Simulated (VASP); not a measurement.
# CuPd6 in VASP: single point with LDA

Aim: the single point of CuPd6 with LDA.

Program: VASP 6.6.1. These are calculated values, not measurements. Logs are shortened: lines on timing, memory, paths and dates and some standing lists are left out, and cuts for length are marked.

### 1 The cell of the first run

The cell holds a slab with vacuum, 7 atoms: a = 2.715 Å, b = 3.839 Å, c = 25.786 Å, α = 90.00°, β = 90.00°, γ = 90.00°.

### 2 Single point, LDA

Input file INCAR:

```
SYSTEM = CuPd6
PREC = Accurate
ENCUT = 520
EDIFF = 1E-7
ISMEAR = 0
SIGMA = 0.1
LREAL = .FALSE.
LASPH = .TRUE.
NELM = 60
ALGO = Normal
ISIF = 2
LWAVE = .FALSE.
LCHARG = .FALSE.
LDIPOL = .TRUE.
IDIPOL = 3
DIPOL = 0.5 0.5 0.491
GGA = CA
NBANDS = 44
```

Input file KPOINTS:

```
Automatic mesh
0
G
  11 8 1
  0 0 0
```

Input file POSCAR:

```
CuPd6
1.0
    2.7145474431      0.0000000000      0.0000000000
    0.0000000000      3.8389498098      0.0000000000
    0.0000000000      0.0000000000     25.7863686078
Pd Cu
6 1
Direct
    0.5000000000      0.5000000000      0.3296315247
    0.0000000000      0.0000000000      0.3822668430
    0.5000000000      0.5000000000      0.4349021614
    0.0000000000      0.0000000000      0.4878082037
    0.5000000000      0.5000000000      0.5419395581
    0.0000000000      0.0000000000      0.5904558244
    0.5000000000      0.0000000000      0.6681414581
```

Potentials or basis: VASP PAW LDA potentials, release 64 (Pd, Cu).

The run is started by

```bash
> cat potpaw_LDA.64/Pd/POTCAR potpaw_LDA.64/Cu/POTCAR > POTCAR
> mpirun -np 1 vasp_std > vasp.out
```

OUTCAR:

```text
SYSTEM = CuPd6
   PREC = Accurate
   ENCUT = 520
   EDIFF = 1E-7
   ISMEAR = 0
   LREAL = .FALSE.
   LASPH = .TRUE.
   NELM = 60
   ISIF = 2
   GGA = CA

 ion  position               nearest neighbor table
   1  0.500  0.500  0.330-   3 2.71   2 2.71   2 2.71   2 2.71   2 2.71
   2  0.000  0.000  0.382-   1 2.71   1 2.71   1 2.71   1 2.71   3 2.71   3 2.71   3 2.71   3 2.71
                             4 2.72
   3  0.500  0.500  0.435-   1 2.71   2 2.71   2 2.71   2 2.71   2 2.71   4 2.72   4 2.72   4 2.72
                             4 2.72   5 2.76
   4  0.000  0.000  0.488-   6 2.65   3 2.72   3 2.72   3 2.72   3 2.72   2 2.72   5 2.73   5 2.73
                             5 2.73   5 2.73
   5  0.500  0.500  0.542-   6 2.66   6 2.66   6 2.66   6 2.66   4 2.73   4 2.73   4 2.73   4 2.73
                             3 2.76
   6  0.000  0.000  0.590-   7 2.42   7 2.42   4 2.65   5 2.66   5 2.66   5 2.66   5 2.66
   7  0.500  0.000  0.668-   6 2.42   6 2.42

  LATTYP: Found a simple orthorhombic cell.
 ALAT       =     2.7145474431
 B/A-ratio  =     1.4142135624
 C/A-ratio  =     9.4993250803

  Lattice vectors:

 A1 = (   2.7145474431,   0.0000000000,   0.0000000000)
 A2 = (   0.0000000000,   3.8389498098,   0.0000000000)
 A3 = (   0.0000000000,   0.0000000000,  25.7863686078)

Analysis of symmetry for initial positions (statically):
=====================================================================
 Subroutine PRICEL returns:
 Original cell was already a primitive cell.

 Routine SETGRP: Setting up the symmetry group for a
 simple orthorhombic supercell.

 Subroutine GETGRP returns: Found  4 space group operations
 (whereof  4 operations were pure point group operations)
 out of a pool of  8 trial point group operations.

The static configuration has the point symmetry C_2v.

Analysis of symmetry for dynamics (positions and initial velocities):
=====================================================================
 Subroutine PRICEL returns:
 Original cell was already a primitive cell.

 Routine SETGRP: Setting up the symmetry group for a
 simple orthorhombic supercell.

 Subroutine GETGRP returns: Found  4 space group operations
 (whereof  4 operations were pure point group operations)
 out of a pool of  8 trial point group operations.

The dynamic configuration has the point symmetry C_2v.

 Subroutine INISYM returns: Found  4 space group operations
 (whereof  4 operations are pure point group operations),
 and found     1 'primitive' translations

----------------------------------------------------------------------------------------

                                     Primitive cell

  volume of cell :     268.7200

  direct lattice vectors                    reciprocal lattice vectors
     2.714547443  0.000000000  0.000000000     0.368385531  0.000000000  0.000000000
     0.000000000  3.838949810  0.000000000     0.000000000  0.260487907  0.000000000
     0.000000000  0.000000000 25.786368608     0.000000000  0.000000000  0.038780179

  length of vectors
     2.714547443  3.838949810 25.786368608     0.368385531  0.260487907  0.038780179

  position of ions in fractional coordinates (direct lattice)
     0.500000000  0.500000000  0.329631525
     0.000000000  0.000000000  0.382266843
     0.500000000  0.500000000  0.434902161
     0.000000000  0.000000000  0.487808204
     0.500000000  0.500000000  0.541939558
     0.000000000  0.000000000  0.590455824
     0.500000000  0.000000000  0.668141458

  ion indices of the primitive-cell ions
   primitive index   ion index
                 1           1
                 2           2
                 3           3
                 4           4
                 5           5
                 6           6
                 7           7

----------------------------------------------------------------------------------------

 KPOINTS: Automatic mesh

Automatic generation of k-mesh.
 Grid dimensions read from file:
 generate k-points for:   11    8    1

 Generating k-lattice:

  Cartesian coordinates                     Fractional coordinates (reciprocal lattice)
     0.033489594  0.000000000  0.000000000     0.090909091  0.000000000  0.000000000
     0.000000000  0.032560988  0.000000000     0.000000000  0.125000000  0.000000000
     0.000000000  0.000000000  0.038780179     0.000000000  0.000000000  1.000000000

  Length of vectors
     0.033489594  0.032560988  0.038780179

  Shift w.r.t. Gamma in fractional coordinates (k-lattice)
     0.000000000  0.000000000  0.000000000

 Subroutine IBZKPT returns following result:
 ===========================================

 Found     30 irreducible k-points:

 Following reciprocal coordinates:
            Coordinates               Weight
  0.000000  0.000000  0.000000      1.000000
  0.090909  0.000000  0.000000      2.000000
  0.181818  0.000000  0.000000      2.000000
  0.272727  0.000000  0.000000      2.000000
  0.363636  0.000000  0.000000      2.000000
  0.454545  0.000000  0.000000      2.000000
[... 16 lines left out ...]
  0.363636  0.375000  0.000000      4.000000
  0.454545  0.375000  0.000000      4.000000
 [... further k-points ...]
   k-points           NKPTS =     30   k-points in BZ     NKDIM =     30   number of bands    NBANDS=     44
   number of dos      NEDOS =    301   number of ions     NIONS =      7
   total plane-waves  NPLWV = 115200
   dimension x,y,z NGX =    20 NGY =   30 NGZ =  192
   dimension x,y,z NGXF=    40 NGYF=   60 NGZF=  384
   ions per type =               6   1
   NGX,Y,Z   is equivalent  to a cutoff of  12.25, 12.99, 12.38 a.u.
   NGXF,Y,Z  is equivalent  to a cutoff of  24.50, 25.98, 24.76 a.u.
 SYSTEM =  CuPd6
   PREC   = accura    normal or accurate (medium, high low for compatibility)
   ISTART =      0    job   : 0-new  1-cont  2-samecut
   ICHARG =      2    charge: 1-file 2-atom 10-const
   ISPIN  =      1    spin polarized calculation?
   LNONCOLLINEAR =      F non collinear calculations
   LSORBIT =      F    spin-orbit coupling
   LASPH  =      T    aspherical Exc in radial PAW
   ENCUT  =  520.0 eV  38.22 Ry    6.18 a.u.   5.05  7.14 47.95*2*pi/ulx,y,z
   NELM   =     60;   NELMIN=  2; NELMDL= -5     # of ELM steps
   EDIFF  = 0.1E-06   stopping-criterion for ELM
   LREAL  =      F    real-space projection
   EDIFFG = 0.1E-05   stopping-criterion for IOM
   NSW    =      0    number of steps for IOM
   IBRION =     -1    ionic relax: 0-MD 1-quasi-New 2-CG
   NFREE  =      0    steps in history (QN), initial steepest desc. (CG)
   ISIF   =      2    stress and relaxation
   ISYM   =      2    0-nonsym 1-usesym 2-fastsym
   POTIM  = 0.5000    time-step for ionic-motion
   TEBEG  =    0.0;   TEEND  =   0.0 temperature during run
   PSTRESS=    0.0 pullay stress
   NELECT =      71.0000    total number of electrons
   NUPDOWN=      -1.0000    fix difference up-down
   EMIN   =  10.00;   EMAX   =-10.00  energy-range for DOS
   EFERMI =   0.00;   METHOD = LEGACY
   ISMEAR =     0;   SIGMA  =   0.10  broadening in eV -4-tet -1-fermi 0-gaus
   EFERMI_NEDOS =   21; number of points for ismear=-14 and -15
   IALGO  =     38    algorithm
   IMIX   =      4    mixing-type and parameters
     AMIX     =   0.40;   BMIX     =  1.00
     AMIX_MAG =   1.60;   BMIX_MAG =  1.00
  volume/ion in A,a.u.               =      38.39       259.06
  Fermi-wavevector in a.u.,A,eV,Ry     =   1.050496  1.985149 15.014589  1.103541
  Thomas-Fermi vector in A             =   2.185501
   LORBIT       =      0    0 simple, 1 ext, 2 COOP (PROOUT), +10 PAW based schemes
   GGA     = CA    functional components
   LHFCALC =     F    Hartree Fock is set to
   AEXX    =    0.0000 exact exchange contribution
   IVDW    =     0    specifies the selected vdW correction
   LEPSILON=     F    determine dielectric tensor
   LRPA    =     F    only Hartree local field effects (RPA)
 non-spin polarized calculation
 Gauss-broadening in eV      SIGMA  =   0.10
  energy-cutoff  :      520.00
  volume of cell :      268.72
 maximum number of plane-waves:      7294
   NGX = 11   NGY = 15   NGZ = 95

 dipolmoment           0.000000      0.000000      0.005086 electrons x Angstroem

 number of electron      70.9999990 magnetization

 dipolmoment           0.000000      0.000000     -0.026432 electrons x Angstroem

 Free energy of the ion-electron system (eV)
  ---------------------------------------------------
  ext. energy  EPLUGINS =         0.00000000
  ---------------------------------------------------
  free energy    TOTEN  =       -39.83654901 eV

  energy without entropy =      -39.76597190  energy(sigma->0) =      -39.80126046

 E-fermi :   0.4354     XC(G=0):  -5.8742

 val. band max:        0.4320996446   @ k =   0.0909   0.0000   0.0000
 cond. band min:       0.4450802751   @ k =   0.1818   0.0000   0.0000
 fundamental gap:      0.0129806305
 Fermi energy:         0.4353670185

 k-point     1 :       0.0000    0.0000    0.0000
  band No.  band energies     occupation
      1      -6.6095      2.00000
      2      -5.4136      2.00000
      3      -5.0351      2.00000
      4      -4.6339      2.00000
      5      -4.5079      2.00000
      6      -4.1490      2.00000
[... 36 lines left out ...]
     43       5.0525      0.00000
     44       5.7552      0.00000

 k-point     2 :       0.0909    0.0000    0.0000
  band No.  band energies     occupation
      1      -6.4079      2.00000
      2      -5.2439      2.00000
      3      -4.8676      2.00000
      4      -4.5417      2.00000
      5      -4.3484      2.00000
      6      -3.9941      2.00000
[... 36 lines left out ...]
     43       5.2756      0.00000
     44       5.9352      0.00000

 k-point     3 :       0.1818    0.0000    0.0000
  band No.  band energies     occupation
      1      -5.8530      2.00000
      2      -4.8633      2.00000
      3      -4.5043      2.00000
      4      -4.2261      2.00000
      5      -4.1681      2.00000
      6      -3.8013      2.00000
[... 36 lines left out ...]
     43       6.4594      0.00000
     44       6.6007      0.00000

 k-point     4 :       0.2727    0.0000    0.0000
  band No.  band energies     occupation
      1      -5.1225      2.00000
      2      -4.7099      2.00000
      3      -4.4134      2.00000
      4      -4.2546      2.00000
      5      -4.2488      2.00000
      6      -4.1429      2.00000
[... 882 lines left out ...]
     43       5.2076      0.00000
     44       6.3203      0.00000

 k-point    23 :       0.3636    0.3750    0.0000
  band No.  band energies     occupation
      1      -4.7405      2.00000
      2      -4.4506      2.00000
      3      -4.2081      2.00000
      4      -3.9674      2.00000
      5      -3.9477      2.00000
      6      -3.6762      2.00000
[... 36 lines left out ...]
     43       6.3518      0.00000
     44       7.2712      0.00000

 k-point    24 :       0.4545    0.3750    0.0000
  band No.  band energies     occupation
      1      -4.8188      2.00000
      2      -4.6812      2.00000
      3      -4.3436      2.00000
      4      -4.1934      2.00000
      5      -4.0277      2.00000
      6      -3.9419      2.00000
[... 36 lines left out ...]
     43       7.0748      0.00000
     44       7.2625      0.00000

 [... further k-points ...]

------------------------ aborting loop because EDIFF is reached ----------------------------------------

 vacuum level on the upper side and lower side of the slab       (xc-potential included)        -0.313         0.135

  FORCE on cell =-STRESS in cart. coord.  units (eV):
  Direction    XX          YY          ZZ          XY          YZ          ZX
  --------------------------------------------------------------------------------------
  -------------------------------------------------------------------------------------
  Total       -4.3674498     -3.7918590     -0.7648019      0.0000000      0.0000000      0.0000000
  in kB      -26.0398480    -22.6080293     -4.5599440      0.0000000      0.0000000      0.0000000
  external PRESSURE =     -17.7359404 kB  Pullay stress =       0.0000000 kB

 VOLUME and BASIS-vectors are now :
 -----------------------------------------------------------------------------
  energy-cutoff  :      520.00
  volume of cell :      268.72
      direct lattice vectors                 reciprocal lattice vectors
     2.714547443  0.000000000  0.000000000     0.368385531  0.000000000  0.000000000
     0.000000000  3.838949810  0.000000000     0.000000000  0.260487907  0.000000000
     0.000000000  0.000000000 25.786368608     0.000000000  0.000000000  0.038780179

 POSITION                                       TOTAL-FORCE (eV/Angst)
 -----------------------------------------------------------------------------------
      1.35727      1.91947      8.50000         0.000000      0.000000      0.635754
      0.00000      0.00000      9.85727         0.000000      0.000000     -0.631253
      1.35727      1.91947     11.21455         0.000000      0.000000     -0.025238
      0.00000      0.00000     12.57880         0.000000      0.000000     -0.004366
      1.35727      1.91947     13.97465         0.000000      0.000000      0.018913
      0.00000      0.00000     15.22571         0.000000      0.000000     -0.033029
      1.35727      0.00000     17.22894         0.000000      0.000000      0.039221
 -----------------------------------------------------------------------------------
    total drift:                               -0.000000      0.000000     -0.000005

  FREE ENERGIE OF THE ION-ELECTRON SYSTEM (eV)
  ---------------------------------------------------
  free  energy   TOTEN  =       -39.8365490137 eV

  energy  without entropy=      -39.7659718999  energy(sigma->0) =      -39.80126046

 vacuum level on the upper side and lower side of the slab         4.996         5.450
```

Run time: 17 min. Hardware: 1 thread of Intel Xeon Platinum 8259CL at 2.50GHz (Skylake/Cascade Lake), shared host; peak memory 0.45 GiB.

What came out:

```yaml
Free_energy: -39.8365 eV
Largest_force: 0.636 eV/Å
Band_gap_on_the_k_mesh: zero (an odd number of electrons rules out a gap without spin polarisation)
```

Forces in eV/Å, atoms in the order of the input:
```
Pd   0.000  0.000  0.636
Pd   0.000  0.000 -0.631
Pd   0.000  0.000 -0.025
Pd   0.000  0.000 -0.004
Pd   0.000  0.000  0.019
Pd   0.000  0.000 -0.033
Cu   0.000  0.000  0.039
```
